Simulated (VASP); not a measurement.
# GaSb in VASP: a series of runs

The runs below take GaSb through single point, with PBE+D3(BJ).

Everything below comes from runs of VASP 6.6.1. Logs are shortened: lines on timing, memory, paths and dates and some standing lists are left out, and cuts for length are marked.

## (1) The cell of the first run

The cell holds a slab with vacuum, 4 atoms: a = 4.349 Å, b = 4.349 Å, c = 18.910 Å, α = 90.00°, β = 90.00°, γ = 120.00°.

## (2) Single point, PBE+D3(BJ) (layers slid over each other)

The input, INCAR:

```
PREC = Accurate
ENCUT = 400
EDIFF = 1E-6
ISMEAR = 0
SIGMA = 0.05
LREAL = F
LASPH = T
NELM = 120
ALGO = Normal
ISIF = 2
LWAVE = F
LCHARG = F
LDIPOL = T
IDIPOL = 3
DIPOL = 0.5 0.5 0.377
GGA = PE
IVDW = 12
NBANDS = 26
GGA_COMPAT = F
NELMDL = -8
```

The input, KPOINTS:

```
Automatic mesh
0
Gamma
  6 6 1
```

The input, POSCAR:

```
GaSb
1.0
    4.3491655393      0.0000000000      0.0000000000
   -2.1745827696      3.7664878423      0.0000000000
    0.0000000000      0.0000000000     18.9102905197
Ga Sb
2 2
Direct
    0.3333333333      0.6666666667      0.2752546427
    0.1111111111      1.2222222222      0.5161364660
    0.6666666667      0.3333333333      0.2379656725
    0.4444444444      0.8888888889      0.4788474958
```

Potentials or basis: VASP PAW PBE potentials, release 64 (Ga_d, Sb).

The run is started by

```console
> cat potpaw_PBE.64/Ga_d/POTCAR potpaw_PBE.64/Sb/POTCAR > POTCAR
> mpirun -np 1 vasp_std > vasp.out
```

OUTCAR:

```text
PREC = Accurate
   ENCUT = 400
   EDIFF = 1E-6
   ISMEAR = 0
   LREAL = F
   LASPH = T
   NELM = 120
   ISIF = 2
   GGA = PE
   IVDW = 12
   NELMDL = -8
 IVDW          = 12

 ion  position               nearest neighbor table
   1  0.333  0.667  0.275-   3 2.61   3 2.61   3 2.61
   2  0.111  0.222  0.516-   4 2.61   4 2.61   4 2.61
   3  0.667  0.333  0.238-   1 2.61   1 2.61   1 2.61
   4  0.444  0.889  0.479-   2 2.61   2 2.61   2 2.61

  LATTYP: Found a hexagonal cell.
 ALAT       =     4.3491655393
 C/A-ratio  =     4.3480273052

  Lattice vectors:

 A1 = (   4.3491655393,   0.0000000000,   0.0000000000)
 A2 = (  -2.1745827696,   3.7664878423,   0.0000000000)
 A3 = (   0.0000000000,   0.0000000000,  18.9102905197)

Analysis of symmetry for initial positions (statically):
=====================================================================
 Subroutine PRICEL returns:
 Original cell was already a primitive cell.

 Routine SETGRP: Setting up the symmetry group for a
 hexagonal supercell.

 Subroutine GETGRP returns: Found  2 space group operations
 (whereof  2 operations were pure point group operations)
 out of a pool of 24 trial point group operations.

The static configuration has the point symmetry C_1h.

Analysis of symmetry for dynamics (positions and initial velocities):
=====================================================================
 Subroutine PRICEL returns:
 Original cell was already a primitive cell.

 Routine SETGRP: Setting up the symmetry group for a
 hexagonal supercell.

 Subroutine GETGRP returns: Found  2 space group operations
 (whereof  2 operations were pure point group operations)
 out of a pool of 24 trial point group operations.

The dynamic configuration has the point symmetry C_1h.

 Subroutine INISYM returns: Found  2 space group operations
 (whereof  2 operations are pure point group operations),
 and found     1 'primitive' translations

----------------------------------------------------------------------------------------

                                     Primitive cell

  volume of cell :     309.7710

  direct lattice vectors                    reciprocal lattice vectors
     4.349165539  0.000000000  0.000000000     0.229929165  0.132749665  0.000000000
    -2.174582770  3.766487842  0.000000000     0.000000000  0.265499330  0.000000000
     0.000000000  0.000000000 18.910290520     0.000000000  0.000000000  0.052881261

  length of vectors
     4.349165539  4.349165539 18.910290520     0.265499330  0.265499330  0.052881261

  position of ions in fractional coordinates (direct lattice)
     0.333333333  0.666666667  0.275254643
     0.111111111  0.222222222  0.516136466
     0.666666667  0.333333333  0.237965673
     0.444444444  0.888888889  0.478847496

  ion indices of the primitive-cell ions
   primitive index   ion index
                 1           1
                 2           2
                 3           3
                 4           4

----------------------------------------------------------------------------------------

 KPOINTS: Automatic mesh

Automatic generation of k-mesh.
 Grid dimensions read from file:
 generate k-points for:    6    6    1

 Generating k-lattice:

  Cartesian coordinates                     Fractional coordinates (reciprocal lattice)
     0.038321527  0.022124944  0.000000000     0.166666667  0.000000000  0.000000000
     0.000000000  0.044249888  0.000000000     0.000000000  0.166666667  0.000000000
     0.000000000  0.000000000  0.052881261     0.000000000  0.000000000  1.000000000

  Length of vectors
     0.044249888  0.044249888  0.052881261

  Shift w.r.t. Gamma in fractional coordinates (k-lattice)
     0.000000000  0.000000000  0.000000000

 Subroutine IBZKPT returns following result:
 ===========================================

 Found     13 irreducible k-points:

 Following reciprocal coordinates:
            Coordinates               Weight
  0.000000  0.000000  0.000000      1.000000
  0.166667 -0.000000  0.000000      4.000000
  0.000000  0.166667  0.000000      2.000000
  0.333333  0.000000  0.000000      4.000000
  0.000000  0.333333  0.000000      2.000000
  0.500000 -0.000000  0.000000      2.000000
  0.000000  0.500000  0.000000      1.000000
  0.166667  0.166667  0.000000      4.000000
 -0.333333  0.166667  0.000000      2.000000
  0.333333  0.166667  0.000000      4.000000
 -0.166667  0.500000  0.000000      4.000000
  0.500000  0.333333  0.000000      4.000000
  0.333333  0.333333  0.000000      2.000000
   k-points           NKPTS =     13   k-points in BZ     NKDIM =     13   number of bands    NBANDS=     26
   number of dos      NEDOS =    301   number of ions     NIONS =      4
   total plane-waves  NPLWV =  98784
   dimension x,y,z NGX =    28 NGY =   28 NGZ =  126
   dimension x,y,z NGXF=    56 NGYF=   56 NGZF=  252
   ions per type =               2   2
   NGX,Y,Z   is equivalent  to a cutoff of  10.70, 10.70, 11.08 a.u.
   NGXF,Y,Z  is equivalent  to a cutoff of  21.41, 21.41, 22.15 a.u.
 SYSTEM =  unknown system
   PREC   = accura    normal or accurate (medium, high low for compatibility)
   ISTART =      0    job   : 0-new  1-cont  2-samecut
   ICHARG =      2    charge: 1-file 2-atom 10-const
   ISPIN  =      1    spin polarized calculation?
   LNONCOLLINEAR =      F non collinear calculations
   LSORBIT =      F    spin-orbit coupling
   LASPH  =      T    aspherical Exc in radial PAW
   ENCUT  =  400.0 eV  29.40 Ry    5.42 a.u.   7.09  7.09 30.84*2*pi/ulx,y,z
   NELM   =    120;   NELMIN=  2; NELMDL= -8     # of ELM steps
   EDIFF  = 0.1E-05   stopping-criterion for ELM
   LREAL  =      F    real-space projection
   EDIFFG = 0.1E-04   stopping-criterion for IOM
   NSW    =      0    number of steps for IOM
   IBRION =     -1    ionic relax: 0-MD 1-quasi-New 2-CG
   NFREE  =      0    steps in history (QN), initial steepest desc. (CG)
   ISIF   =      2    stress and relaxation
   ISYM   =      2    0-nonsym 1-usesym 2-fastsym
   POTIM  = 0.5000    time-step for ionic-motion
   TEBEG  =    0.0;   TEEND  =   0.0 temperature during run
   PSTRESS=    0.0 pullay stress
   NELECT =      36.0000    total number of electrons
   NUPDOWN=      -1.0000    fix difference up-down
   EMIN   =  10.00;   EMAX   =-10.00  energy-range for DOS
   EFERMI =   0.00;   METHOD = LEGACY
   ISMEAR =     0;   SIGMA  =   0.05  broadening in eV -4-tet -1-fermi 0-gaus
   EFERMI_NEDOS =   21; number of points for ismear=-14 and -15
   IALGO  =     38    algorithm
   IMIX   =      4    mixing-type and parameters
     AMIX     =   0.40;   BMIX     =  1.00
     AMIX_MAG =   1.60;   BMIX_MAG =  1.00
  volume/ion in A,a.u.               =      77.44       522.61
  Fermi-wavevector in a.u.,A,eV,Ry     =   0.798906  1.509713  8.683919  0.638250
  Thomas-Fermi vector in A             =   1.905907
   LORBIT       =      0    0 simple, 1 ext, 2 COOP (PROOUT), +10 PAW based schemes
   GGA     = PE    functional components
   LHFCALC =     F    Hartree Fock is set to
   AEXX    =    0.0000 exact exchange contribution
   IVDW    =    12    specifies the selected vdW correction
   LEPSILON=     F    determine dielectric tensor
   LRPA    =     F    only Hartree local field effects (RPA)
 non-spin polarized calculation
 Gauss-broadening in eV      SIGMA  =   0.05
  energy-cutoff  :      400.00
  volume of cell :      309.77
 maximum number of plane-waves:      5661
   NGX = 15   NGY = 15   NGZ = 61

 number of electron      35.9999983 magnetization

 dipolmoment           0.000000      0.000000     -0.104938 electrons x Angstroem

 Free energy of the ion-electron system (eV)
  ---------------------------------------------------
  ext. energy  EPLUGINS =         0.00000000
  ---------------------------------------------------
  free energy    TOTEN  =       -13.23967309 eV

  energy without entropy =      -13.23967244  energy(sigma->0) =      -13.23967276

 E-fermi :  -1.0473     XC(G=0):  -4.2426

 val. band max:       -1.1923339620   @ k =   0.0000   0.0000   0.0000
 cond. band min:      -0.9075871575   @ k =   0.0000   0.0000   0.0000
 fundamental gap:      0.2847468046
 Fermi energy:        -1.0473385205

 k-point     1 :       0.0000    0.0000    0.0000
  band No.  band energies     occupation
      1     -16.4180      2.00000
      2     -16.3641      2.00000
      3     -16.3639      2.00000
      4     -16.3027      2.00000
      5     -16.3007      2.00000
      6     -15.7660      2.00000
[... 18 lines left out ...]
     25       2.9915      0.00000
     26       3.0201      0.00000

 k-point     2 :       0.1667   -0.0000    0.0000
  band No.  band energies     occupation
      1     -16.4135      2.00000
      2     -16.3679      2.00000
      3     -16.3641      2.00000
      4     -16.3048      2.00000
      5     -16.2970      2.00000
      6     -15.7617      2.00000
[... 18 lines left out ...]
     25       3.2447      0.00000
     26       3.3439      0.00000

 k-point     3 :       0.0000    0.1667    0.0000
  band No.  band energies     occupation
      1     -16.4138      2.00000
      2     -16.3680      2.00000
      3     -16.3641      2.00000
      4     -16.3030      2.00000
      5     -16.2984      2.00000
      6     -15.7616      2.00000
[... 253 lines left out ...]
 k-point    12 :       0.5000    0.3333    0.0000
  band No.  band energies     occupation
      1     -16.3973      2.00000
      2     -16.3812      2.00000
      3     -16.3656      2.00000
      4     -16.3114      2.00000
      5     -16.2854      2.00000
      6     -15.7466      2.00000
[... 18 lines left out ...]
     25       4.2650      0.00000
     26       4.9603      0.00000

 k-point    13 :       0.3333    0.3333    0.0000
  band No.  band energies     occupation
      1     -16.3907      2.00000
      2     -16.3865      2.00000
      3     -16.3668      2.00000
      4     -16.3111      2.00000
      5     -16.2849      2.00000
      6     -15.7388      2.00000
[... 18 lines left out ...]
     25       4.7181      0.00000
     26       4.9338      0.00000

------------------------ aborting loop because EDIFF is reached ----------------------------------------

 vacuum level on the upper side and lower side of the slab       (xc-potential included)        -0.573         0.528

 Edisp (eV)   -0.75757

 E8    (eV) :    -0.3640

  FORCE on cell =-STRESS in cart. coord.  units (eV):
  Direction    XX          YY          ZZ          XY          YZ          ZX
  --------------------------------------------------------------------------------------
  -------------------------------------------------------------------------------------
  Total      -0.09883    -0.07144    -1.02873    -0.00000    -0.28434    -0.00000
  in kB      -0.51117    -0.36952    -5.32073    -0.00000    -1.47066    -0.00000
  external pressure =       -2.07 kB  Pullay stress =        0.00 kB

 VOLUME and BASIS-vectors are now :
 -----------------------------------------------------------------------------
  energy-cutoff  :      400.00
  volume of cell :      309.77
      direct lattice vectors                 reciprocal lattice vectors
     4.349165539  0.000000000  0.000000000     0.229929165  0.132749665  0.000000000
    -2.174582770  3.766487842  0.000000000     0.000000000  0.265499330  0.000000000
     0.000000000  0.000000000 18.910290520     0.000000000  0.000000000  0.052881261

 POSITION                                       TOTAL-FORCE (eV/Angst)
 -----------------------------------------------------------------------------------
     -0.00000      2.51099      5.20515         0.000000      0.011108      0.236527
      0.00000      0.83700      9.76029         0.000000      0.039057      0.011772
      2.17458      1.25550      4.50000         0.000000      0.059989     -0.000020
     -0.00000      3.34799      9.05515        -0.000000     -0.110153     -0.248279
 -----------------------------------------------------------------------------------
    total drift:                               -0.000004     -0.001356      0.000235

  FREE ENERGIE OF THE ION-ELECTRON SYSTEM (eV)
  ---------------------------------------------------
  free  energy   TOTEN  =       -13.9972385735 eV

  energy  without entropy=      -13.9972379262  energy(sigma->0) =      -13.99723825

 vacuum level on the upper side and lower side of the slab         2.787         3.941
```

Wall time 3 min (1 thread of Intel Xeon 8481C, shared host); peak memory 0.32 GiB.

What came out:

- Free energy: -13.9972 eV
- Largest force: 0.272 eV/Å
- Band gap on the k mesh: 0.28 eV
- Dispersion energy per atom: -0.189 eV

Forces in eV/Å, atoms in the order of the input:
```
Ga   0.000  0.011  0.237
Ga   0.000  0.039  0.012
Sb   0.000  0.060  0.000
Sb   0.000 -0.110 -0.248
```

Levels at points of the mesh, in eV from the valence-band top:
| k point | band 14 | band 15 | band 16 | band 17 | band 18 | band 19 | band 20 | band 21 | band 22 | band 23 |
| --- | --- | --- | --- | --- | --- | --- | --- | --- | --- | --- |
| (0.00, 0.00, 0.00) | -2.31 | -0.67 | -0.67 | 0.00 | 0.00 | 0.28 | 0.92 | 2.20 | 3.54 | 3.55 |
| (0.50, 0.00, 0.00) | -5.74 | -2.00 | -1.48 | -1.32 | -0.53 | 0.71 | 1.30 | 1.64 | 2.34 | 5.18 |
| (0.00, 0.50, 0.00) | -5.74 | -2.01 | -1.33 | -1.33 | -0.68 | 0.53 | 1.47 | 1.66 | 2.44 | 4.96 |

Caveat: the cell differs from its parent crystal (layers slid over each other); semilocal functionals underestimate gaps, and a narrow one can read as zero; spin-orbit coupling is left out, which moves the levels of the heavy elements.

## (3) Single point, PBE+D3(BJ)

The input, INCAR:

```
SYSTEM = GaSb
ALGO = Normal ; DIPOL = 0.5 0.5 0.377
EDIFF = 1E-6 ; ENCUT = 400
GGA = PE ; GGA_COMPAT = .FALSE.
IDIPOL = 3 ; ISIF = 2
ISMEAR = 1 ; ISYM = 0
IVDW = 12 ; LASPH = .TRUE.
LCHARG = .FALSE. ; LDIPOL = .TRUE.
LREAL = .FALSE. ; LWAVE = .FALSE.
NBANDS = 26 ; NELM = 120
NELMDL = -8 ; PREC = Accurate
SIGMA = 0.05
```

The input, KPOINTS:

```
k-points
0
G
  6 6 1
  0 0 0
```

The input, POSCAR:

```
GaSb
1.0
    4.3491655393      0.0000000000      0.0000000000
   -2.1745827696      3.7664878423      0.0000000000
    0.0000000000      0.0000000000     18.9102905197
Ga Sb
2 2
Direct
    0.3333333333      0.6666666667      0.2752546427
    0.4444444444      1.2222222222      0.5161364660
    0.6666666667      0.3333333333      0.2379656725
    0.7777777778      0.8888888889      0.4788474958
```

Potentials or basis: VASP PAW PBE potentials, release 64 (Ga_d, Sb).

The run is started by

```console
> cat potpaw_PBE.64/Ga_d/POTCAR potpaw_PBE.64/Sb/POTCAR > POTCAR
> mpirun -np 1 vasp_std > vasp.out
```

Wall time 3.6 min (1 thread of Intel Xeon 8481C, shared host); peak memory 0.35 GiB.

It converged, with:

```yaml
Free_energy: -13.9606 eV
Largest_force: 0.173 eV/Å
Band_gap_on_the_k_mesh: 0.46 eV
Dispersion_energy_per_atom: -0.190 eV
```

Forces on the atoms (eV/Å):
```
Ga   0.024  0.014  0.153
Ga   0.014  0.008  0.004
Sb   0.004  0.002  0.009
Sb  -0.042 -0.024 -0.166
```

Levels at points of the mesh, in eV from the valence-band top:
```tsv
k point	band 14	band 15	band 16	band 17	band 18	band 19	band 20	band 21	band 22	band 23
(0.00, 0.00, 0.00)	-2.30	-0.48	-0.48	0.00	0.00	0.46	0.93	2.38	3.69	3.72
(0.50, 0.00, 0.00)	-5.74	-1.82	-1.34	-1.29	-0.38	0.62	1.37	1.83	2.38	5.09
(0.00, 0.50, 0.00)	-5.74	-1.82	-1.35	-1.11	-0.65	0.70	1.40	1.84	2.45	5.02
(0.50, 0.50, 0.00)	-5.74	-1.82	-1.35	-1.11	-0.65	0.70	1.40	1.84	2.45	5.02
```

Caveat: semilocal functionals underestimate gaps, and a narrow one can read as zero; spin-orbit coupling is left out, which moves the levels of the heavy elements.
